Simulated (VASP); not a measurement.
# TiO (C2/m) in VASP: single point with PBEsol

Aim: the single point of TiO with PBEsol.

Everything below comes from runs of VASP 6.6.1. Logs are shortened: lines on timing, memory, paths and dates and some standing lists are left out, and cuts for length are marked.

## (1) The cell of the first run

It takes space group C2/m (No. 12, monoclinic). Conventional cell: a = 9.320 Å, b = 4.134 Å, c = 5.848 Å, α = 90.00°, β = 107.48°, γ = 90.00°. Within 2.7 Å of Ti (site symmetry m) lie 5 O at 1.99 to 2.14 Å and 1 Ti at 2.69 Å. Within 2.7 Å of Ti (site symmetry m) lie 5 O at 2.05 to 2.15 Å and 1 Ti at 2.69 Å. Within 2.9 Å of Ti (site symmetry 2/m) lie 4 O at 2.08 to 2.13 Å and 8 Ti at 2.81 to 2.88 Å. O (site symmetry 2/m) has 4 Ti at 1.99 to 2.05 Å within 2.6 Å. Within 2.7 Å of O (site symmetry m) lie 5 Ti at 2.07 to 2.15 Å. O (site symmetry m) has 5 Ti at 2.08 to 2.13 Å and 9 O at 2.82 to 3.12 Å within 3.2 Å.

## (2) Single point, PBEsol

INCAR reads:

```
PREC = Accurate ; ENCUT = 600
EDIFF = 1E-6 ; ISMEAR = 0
SIGMA = 0.1 ; LREAL = False
LASPH = True ; NELM = 120
ALGO = Normal ; ISIF = 2
LWAVE = False ; LCHARG = True
GGA = PS ; LELF = True
LVHAR = True ; NBANDS = 56
GGA_COMPAT = False
```

KPOINTS reads:

```
regular mesh
0
Gamma
  6 6 4
```

POSCAR reads:

```
TiO
1.0
    4.6600817300     -2.0668824100      0.0000000000
    4.6600817300      2.0668824100      0.0000000000
   -1.7566226900      0.0000000000      5.5780057000
Ti O
5 5
Direct
    0.6445104000      0.6445104000      0.3281727000
    0.3554896000      0.3554896000      0.6718273000
    0.6582425800      0.6582425800      0.8218540300
    0.3417574200      0.3417574200      0.1781459700
    0.0000000000      0.0000000000      0.5000000000
    0.5000000000      0.5000000000      0.0000000000
    0.8232628500      0.8232628500      0.1691592900
    0.1767371500      0.1767371500      0.8308407100
    0.8257181100      0.8257181100      0.6533492700
    0.1742818900      0.1742818900      0.3466507300
```

Potentials or basis: VASP PAW PBE potentials, release 64 (Ti_sv, O).

Started as:

```console
> cat potpaw_PBE.64/Ti_sv/POTCAR potpaw_PBE.64/O/POTCAR > POTCAR
> mpirun -np 1 vasp_std > vasp.out
```

OUTCAR:

```text
PREC = Accurate
   ENCUT = 600
   EDIFF = 1E-6
   ISMEAR = 0
   LREAL = False
   LASPH = True
   NELM = 120
   ISIF = 2
   GGA = PS

 ion  position               nearest neighbor table
   1  0.645  0.645  0.328-   6 1.99  10 2.08  10 2.08   9 2.13   7 2.14   4 2.69   5 2.81   5 2.81
                             3 2.85
   2  0.355  0.355  0.672-   6 1.99   9 2.08   9 2.08  10 2.13   8 2.14   3 2.69   5 2.81   5 2.81
                             4 2.85
   3  0.658  0.658  0.822-   6 2.05   8 2.07   8 2.07   9 2.08   7 2.15   2 2.69   1 2.85   5 2.88
                             5 2.88
   4  0.342  0.342  0.178-   6 2.05   7 2.07   7 2.07  10 2.08   8 2.15   1 2.69   2 2.85   5 2.88
                             5 2.88
   5  0.000  0.000  0.500-   9 2.08  10 2.08   7 2.13   8 2.13   1 2.81   1 2.81   2 2.81   2 2.81
                             3 2.88   4 2.88   3 2.88   4 2.88
   6  0.500  0.500  0.000-   1 1.99   2 1.99   3 2.05   4 2.05
   7  0.823  0.823  0.169-   4 2.07   4 2.07   5 2.13   1 2.14   3 2.15
   8  0.177  0.177  0.831-   3 2.07   3 2.07   5 2.13   2 2.14   4 2.15
   9  0.826  0.826  0.653-   5 2.08   3 2.08   2 2.08   2 2.08   1 2.13
  10  0.174  0.174  0.347-   5 2.08   4 2.08   1 2.08   1 2.08   2 2.13

  LATTYP: Found a base centered monoclinic cell.
 ALAT       =     9.3201634600
 B/A-ratio  =     0.4435292190
 C/A-ratio  =     0.6274638413
 COS(beta)  =    -0.3003767092

  Lattice vectors:

 A1 = (   4.6600817300,  -2.0668824100,   0.0000000000)
 A2 = (   4.6600817300,   2.0668824100,   0.0000000000)
 A3 = (  -1.7566226900,   0.0000000000,   5.5780057000)

Analysis of symmetry for initial positions (statically):
=====================================================================
 Subroutine PRICEL returns:
 Original cell was already a primitive cell.

 Routine SETGRP: Setting up the symmetry group for a
 base centered monoclinic supercell.

 Subroutine GETGRP returns: Found  4 space group operations
 (whereof  4 operations were pure point group operations)
 out of a pool of  4 trial point group operations.

The static configuration has the point symmetry C_2h.

Analysis of symmetry for dynamics (positions and initial velocities):
=====================================================================
 Subroutine PRICEL returns:
 Original cell was already a primitive cell.

 Routine SETGRP: Setting up the symmetry group for a
 base centered monoclinic supercell.

 Subroutine GETGRP returns: Found  4 space group operations
 (whereof  4 operations were pure point group operations)
 out of a pool of  4 trial point group operations.

The dynamic configuration has the point symmetry C_2h.

 Subroutine INISYM returns: Found  4 space group operations
 (whereof  4 operations are pure point group operations),
 and found     1 'primitive' translations

----------------------------------------------------------------------------------------

                                     Primitive cell

  volume of cell :     107.4529

  direct lattice vectors                    reciprocal lattice vectors
     4.660081730 -2.066882410  0.000000000     0.107294256 -0.241910230  0.033789052
     4.660081730  2.066882410  0.000000000     0.107294256  0.241910230  0.033789052
    -1.756622690  0.000000000  5.578005700     0.000000000  0.000000000  0.179275543

  length of vectors
     5.097878444  5.097878444  5.848065566     0.266785151  0.266785151  0.179275543

  position of ions in fractional coordinates (direct lattice)
     0.644510400  0.644510400  0.328172700
     0.355489600  0.355489600  0.671827300
     0.658242580  0.658242580  0.821854030
     0.341757420  0.341757420  0.178145970
     0.000000000  0.000000000  0.500000000
     0.500000000  0.500000000  0.000000000
     0.823262850  0.823262850  0.169159290
     0.176737150  0.176737150  0.830840710
     0.825718110  0.825718110  0.653349270
     0.174281890  0.174281890  0.346650730

  ion indices of the primitive-cell ions
   primitive index   ion index
                 1           1
                 2           2
                 3           3
                 4           4
                 5           5
                 6           6
                 7           7
                 8           8
                 9           9
                10          10

----------------------------------------------------------------------------------------

 KPOINTS: regular mesh

Automatic generation of k-mesh.
 Grid dimensions read from file:
 generate k-points for:    6    6    4

 Generating k-lattice:

  Cartesian coordinates                     Fractional coordinates (reciprocal lattice)
     0.017882376 -0.040318372  0.005631509     0.166666667  0.000000000  0.000000000
     0.017882376  0.040318372  0.005631509     0.000000000  0.166666667  0.000000000
     0.000000000  0.000000000  0.044818886     0.000000000  0.000000000  0.250000000

  Length of vectors
     0.044464192  0.044464192  0.044818886

  Shift w.r.t. Gamma in fractional coordinates (k-lattice)
     0.000000000  0.000000000  0.000000000

 Subroutine IBZKPT returns following result:
 ===========================================

 Found     47 irreducible k-points:

 Following reciprocal coordinates:
            Coordinates               Weight
  0.000000  0.000000  0.000000      1.000000
  0.166667  0.000000  0.000000      4.000000
  0.333333  0.000000  0.000000      4.000000
  0.500000 -0.000000  0.000000      2.000000
  0.166667  0.166667  0.000000      2.000000
  0.333333  0.166667  0.000000      4.000000
[... 16 lines left out ...]
 -0.333333  0.166667  0.250000      4.000000
 -0.166667  0.166667  0.250000      4.000000
 [... further k-points ...]
   k-points           NKPTS =     47   k-points in BZ     NKDIM =     47   number of bands    NBANDS=     56
   number of dos      NEDOS =    301   number of ions     NIONS =     10
   total plane-waves  NPLWV =  84672
   dimension x,y,z NGX =    42 NGY =   42 NGZ =   48
   dimension x,y,z NGXF=    84 NGYF=   84 NGZF=   96
   ions per type =               5   5
   NGX,Y,Z   is equivalent  to a cutoff of  13.70, 13.70, 13.65 a.u.
   NGXF,Y,Z  is equivalent  to a cutoff of  27.39, 27.39, 27.29 a.u.
 SYSTEM =  unknown system
   PREC   = accura    normal or accurate (medium, high low for compatibility)
   ISTART =      0    job   : 0-new  1-cont  2-samecut
   ICHARG =      2    charge: 1-file 2-atom 10-const
   ISPIN  =      1    spin polarized calculation?
   LNONCOLLINEAR =      F non collinear calculations
   LSORBIT =      F    spin-orbit coupling
   LASPH  =      T    aspherical Exc in radial PAW
   ENCUT  =  600.0 eV  44.10 Ry    6.64 a.u.  10.18 10.18 11.68*2*pi/ulx,y,z
   NELM   =    120;   NELMIN=  2; NELMDL= -5     # of ELM steps
   EDIFF  = 0.1E-05   stopping-criterion for ELM
   LREAL  =      F    real-space projection
   EDIFFG = 0.1E-04   stopping-criterion for IOM
   NSW    =      0    number of steps for IOM
   IBRION =     -1    ionic relax: 0-MD 1-quasi-New 2-CG
   NFREE  =      0    steps in history (QN), initial steepest desc. (CG)
   ISIF   =      2    stress and relaxation
   ISYM   =      2    0-nonsym 1-usesym 2-fastsym
   POTIM  = 0.5000    time-step for ionic-motion
   TEBEG  =    0.0;   TEEND  =   0.0 temperature during run
   PSTRESS=    0.0 pullay stress
   NELECT =      90.0000    total number of electrons
   NUPDOWN=      -1.0000    fix difference up-down
   EMIN   =  10.00;   EMAX   =-10.00  energy-range for DOS
   EFERMI =   0.00;   METHOD = LEGACY
   ISMEAR =     0;   SIGMA  =   0.10  broadening in eV -4-tet -1-fermi 0-gaus
   EFERMI_NEDOS =   21; number of points for ismear=-14 and -15
   IALGO  =     38    algorithm
   IMIX   =      4    mixing-type and parameters
     AMIX     =   0.40;   BMIX     =  1.00
     AMIX_MAG =   1.60;   BMIX_MAG =  1.00
  volume/ion in A,a.u.               =      10.75        72.51
  Fermi-wavevector in a.u.,A,eV,Ry     =   1.543179  2.916185 32.400925  2.381401
  Thomas-Fermi vector in A             =   2.648878
   LORBIT       =      0    0 simple, 1 ext, 2 COOP (PROOUT), +10 PAW based schemes
   GGA     = PS    functional components
   LHFCALC =     F    Hartree Fock is set to
   AEXX    =    0.0000 exact exchange contribution
   IVDW    =     0    specifies the selected vdW correction
   LEPSILON=     F    determine dielectric tensor
   LRPA    =     F    only Hartree local field effects (RPA)
 non-spin polarized calculation
 Gauss-broadening in eV      SIGMA  =   0.10
  energy-cutoff  :      600.00
  volume of cell :      107.45
 maximum number of plane-waves:      3599
 NGX is ok and might be reduce to    42
   NGX = 21   NGY = 21   NGZ = 23

 number of electron      90.0000007 magnetization

 Free energy of the ion-electron system (eV)
  ---------------------------------------------------
  ext. energy  EPLUGINS =         0.00000000
  ---------------------------------------------------
  free energy    TOTEN  =       -94.08797664 eV

  energy without entropy =      -94.07817698  energy(sigma->0) =      -94.08307681

 E-fermi :   9.4373     XC(G=0): -12.3458

 val. band max:        9.4144811520   @ k =  -0.3333   0.3333   0.5000
 cond. band min:       9.4556595221   @ k =   0.3333   0.1667   0.5000
 fundamental gap:      0.0411783700
 Fermi energy:         9.4372890289

 k-point     1 :       0.0000    0.0000    0.0000
  band No.  band energies     occupation
      1     -48.0739      2.00000
      2     -48.0152      2.00000
      3     -47.9244      2.00000
      4     -47.9208      2.00000
      5     -47.3271      2.00000
      6     -24.9257      2.00000
[... 48 lines left out ...]
     55      11.3526      0.00000
     56      11.7186      0.00000

 k-point     2 :       0.1667    0.0000    0.0000
  band No.  band energies     occupation
      1     -48.0683      2.00000
      2     -48.0163      2.00000
      3     -47.9281      2.00000
      4     -47.9196      2.00000
      5     -47.3284      2.00000
      6     -24.9278      2.00000
[... 48 lines left out ...]
     55      11.5192      0.00000
     56      11.7200      0.00000

 k-point     3 :       0.3333    0.0000    0.0000
  band No.  band energies     occupation
      1     -48.0550      2.00000
      2     -48.0202      2.00000
      3     -47.9346      2.00000
      4     -47.9184      2.00000
      5     -47.3311      2.00000
      6     -24.9383      2.00000
[... 1172 lines left out ...]
 k-point    23 :      -0.3333    0.1667    0.2500
  band No.  band energies     occupation
      1     -48.0416      2.00000
      2     -48.0253      2.00000
      3     -47.9371      2.00000
      4     -47.9222      2.00000
      5     -47.3325      2.00000
      6     -24.8898      2.00000
[... 48 lines left out ...]
     55      11.3881      0.00000
     56      11.8483      0.00000

 k-point    24 :      -0.1667    0.1667    0.2500
  band No.  band energies     occupation
      1     -48.0522      2.00000
      2     -48.0233      2.00000
      3     -47.9313      2.00000
      4     -47.9217      2.00000
      5     -47.3308      2.00000
      6     -24.8871      2.00000
[... 48 lines left out ...]
     55      11.4145      0.00000
     56      11.7764      0.00000

 [... further k-points ...]

------------------------ aborting loop because EDIFF is reached ----------------------------------------

  FORCE on cell =-STRESS in cart. coord.  units (eV):
  Direction    XX          YY          ZZ          XY          YZ          ZX
  --------------------------------------------------------------------------------------
  -------------------------------------------------------------------------------------
  Total       -3.6169102     -2.8936272     -3.4798919      0.0000000      0.0000000      0.1598436
  in kB      -53.9299541    -43.1454410    -51.8869422      0.0000000      0.0000000      2.3833484
  external PRESSURE =     -49.6541124 kB  Pullay stress =       0.0000000 kB

 VOLUME and BASIS-vectors are now :
 -----------------------------------------------------------------------------
  energy-cutoff  :      600.00
  volume of cell :      107.45
      direct lattice vectors                 reciprocal lattice vectors
     4.660081730 -2.066882410  0.000000000     0.107294256 -0.241910230  0.033789052
     4.660081730  2.066882410  0.000000000     0.107294256  0.241910230  0.033789052
    -1.756622690  0.000000000  5.578005700     0.000000000  0.000000000  0.179275543

 POSITION                                       TOTAL-FORCE (eV/Angst)
 -----------------------------------------------------------------------------------
      5.43047      0.00000      1.83055         0.481727      0.000000     -0.125353
      2.13307      0.00000      3.74746        -0.481727      0.000000      0.125353
      4.69124      0.00000      4.58431         0.275821      0.000000      0.272029
      2.87230      0.00000      0.99370        -0.275821      0.000000     -0.272029
     -0.87831      0.00000      2.78900         0.000000      0.000000      0.000000
      4.66008      0.00000      0.00000         0.000000      0.000000      0.000000
      7.37580      0.00000      0.94357         0.038788      0.000000      0.096538
      0.18775      0.00000      4.63443        -0.038788      0.000000     -0.096538
      6.54814      0.00000      3.64439         0.120500      0.000000     -0.032247
      1.01540      0.00000      1.93362        -0.120500      0.000000      0.032247
 -----------------------------------------------------------------------------------
    total drift:                                0.000000      0.000000     -0.000000

  FREE ENERGIE OF THE ION-ELECTRON SYSTEM (eV)
  ---------------------------------------------------
  free  energy   TOTEN  =       -94.0879766358 eV

  energy  without entropy=      -94.0781769785  energy(sigma->0) =      -94.08307681
```

Wall time 7.1 min (1 thread of Oxide Virtual Turin-like, shared host); peak memory 0.4 GiB.

What came out:

```
Free energy            : -94.0880 eV
Pressure               : -5.0 GPa
Largest force          : 0.498 eV/Å
Band gap on the k mesh : zero (bands 45 and 46 overlap by 0.64 eV)
```

Forces on the atoms (eV/Å):
```
Ti   0.482  0.000 -0.125
Ti  -0.482  0.000  0.125
Ti   0.276  0.000  0.272
Ti  -0.276  0.000 -0.272
Ti   0.000  0.000  0.000
O    0.000  0.000  0.000
O    0.039  0.000  0.097
O   -0.039  0.000 -0.097
O    0.120  0.000 -0.032
O   -0.120  0.000  0.032
```

Stress tensor (GPa, compression positive):
```
-5.39  0.00  0.24
 0.00 -4.31  0.00
 0.24  0.00 -5.19
```

Levels at points of the mesh, in eV from the Fermi level:
| k point | band 42 | band 43 | band 44 | band 45 | band 46 | band 47 | band 48 | band 49 |
| --- | --- | --- | --- | --- | --- | --- | --- | --- |
| (0.00, 0.00, 0.00) | -2.02 | -0.64 | -0.56 | -0.56 | 0.07 | 0.39 | 0.68 | 0.84 |
| (0.50, 0.00, 0.00) | -1.01 | -0.99 | -0.53 | -0.33 | 0.55 | 0.84 | 0.98 | 1.59 |
| (0.50, 0.50, 0.00) | -2.02 | -2.01 | -1.06 | -0.43 | 0.39 | 0.54 | 0.78 | 0.83 |
| (0.00, 0.00, 0.50) | -1.33 | -0.65 | -0.49 | -0.46 | 0.12 | 0.25 | 0.35 | 0.83 |
| (0.50, 0.00, 0.50) | -1.08 | -0.71 | -0.61 | 0.16 | 0.73 | 1.00 | 1.15 | 1.19 |
| (0.50, 0.50, 0.50) | -1.56 | -1.48 | -0.95 | -0.74 | -0.37 | -0.16 | 0.67 | 0.72 |

Caveat: the cell stands under tension; the PAW data sets were made with another functional, which shifts forces and pressure a little; semilocal functionals often make such compounds metallic where correlation or magnetic order opens a gap, which also shifts bond lengths.

The gap in the log of VASP goes by the Fermi energy; the results here count the filled bands.